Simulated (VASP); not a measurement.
Write the native input for VASP 6.6.1 that does the following.

- Task: single point
- Functional: PBEsol
- Potentials or basis: VASP PAW PBE potentials, release 64 (S, W_sv, O, Zr_sv, C)
- Cutoff: 520 eV
- k mesh: 12 × 12 × 1
- Occupations: gaussian, width 0.04 eV
- Spin: no spin polarisation
- Dipole correction: yes
- Further INCAR settings: ALGO = Normal; EDIFF = 1e-06; NBANDS = 43; NELMDL = -8

The structure of Zr2WCS2O2 (an interface model) lies in POSCAR:

```
Zr2WCS2O2
1.0
    3.2328872984      0.0000000000      0.0000000000
   -1.6164436492      2.7997625280      0.0000000000
    0.0000000000      0.0000000000     25.9400000000
S W O Zr C
2 1 2 2 1
Direct
    0.6666666667      0.3333333333      0.3000855819
    0.6666666667      0.3333333333      0.4188972583
    0.3333333333      0.6666666667      0.3595307034
    0.3333333333      0.6666666667      0.5259589064
    0.6666666667      0.3333333333      0.7067611788
    0.6666666667      0.3333333333      0.5620126492
    0.3333333333      0.6666666667      0.6704817824
    0.0000000000      0.0000000000      0.6162565194
```

These files were run (other wordings do the same):

INCAR

```
SYSTEM = Zr2WCS2O2
ALGO = Normal
DIPOL = 0.5 0.5 0.520
EDIFF = 1E-6
ENCUT = 520
GGA = PS
GGA_COMPAT = .FALSE.
IDIPOL = 3
ISIF = 2
ISMEAR = 0
LASPH = .TRUE.
LCHARG = .FALSE.
LDIPOL = .TRUE.
LREAL = .FALSE.
LWAVE = .FALSE.
NBANDS = 43
NELM = 120
NELMDL = -8
PREC = Accurate
SIGMA = 0.04
```

KPOINTS

```
k-points
0
G
  12 12 1
  0 0 0
```

Potentials or basis: VASP PAW PBE potentials, release 64 (S, W_sv, O, Zr_sv, C).

Launch:

```console
$ cat potpaw_PBE.64/S/POTCAR potpaw_PBE.64/W_sv/POTCAR potpaw_PBE.64/O/POTCAR potpaw_PBE.64/Zr_sv/POTCAR potpaw_PBE.64/C/POTCAR > POTCAR
$ mpirun -np 1 vasp_std > vasp.out
```

It gave:

The largest force is 0.227 eV/Å and the band gap on the k mesh is 0.76 eV (least direct gap 1.59 eV).

Caveat: the PAW data sets were made with another functional, which shifts forces and pressure a little; spin-orbit coupling is left out, which moves the levels of the heavy elements.

Run time: 10 min on 1 thread of AMD EPYC 7R13 Processor (Zen 3) (shared host), peak memory 0.44 GiB.
